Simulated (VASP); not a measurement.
Runs of VASP 6.6.1 on LaTi. The structure is that of space group Pm-3m (No. 221), or close to it. The cells are those of the table. 

```tsv
task	level	U	cell	gap on the mesh (eV)	pressure (GPa)	relaxed volume (Å³/atom)
single point	LDA	-	a = 3.604 Å, 2 atoms	none	-0.1	-
relaxation of cell and atoms	LDA	-	relaxed from a = 3.921 Å, 2 atoms	none	-0.1	23.41
single point	LDA+U	La f U = 6.0 eV	a = 3.644 Å, 2 atoms	none	-0.2	-
relaxation of cell and atoms	LDA+U	La f U = 6.0 eV	relaxed from a = 3.921 Å, 2 atoms	none	0.1	(a)
```

Alike in all rows: potentials or basis VASP PAW LDA potentials, release 64 (Ti_sv, La); no spin polarisation; k mesh 5 × 5 × 5; cutoff (eV) 500; smearing fermi-dirac 0.1 eV.

Task: Estimate the missing entries.

Result: (a) 24.12.

Caveats: spin-orbit coupling is left out, which moves the levels of the heavy elements; the volume moved by over 15 % at a fixed basis, so the end points are rough (at least some runs); U without spin polarisation on a metal has little footing (at least some runs); the U is typed as a test and isn't derived for this compound (at least some runs).

A k mesh can miss the band edges, and the runs leave out spin-orbit coupling on La.

A gap of «none» marks levels without a gap at the run's occupations.

Wall-clock times with 2 atoms in the input: LDA+U single point, 7.9 s; LDA single point, 13 s; LDA+U cell relaxation, 33 s; LDA cell relaxation, 71 s. They ran on one MPI rank of Intel Xeon (Emerald Rapids) or Intel Xeon 8481C. Launch command: `mpirun -np 1 vasp_std > vasp.out`. The times give a sense of scale, and aren't a controlled comparison. The hosts were shared with other jobs, which can slow a run.
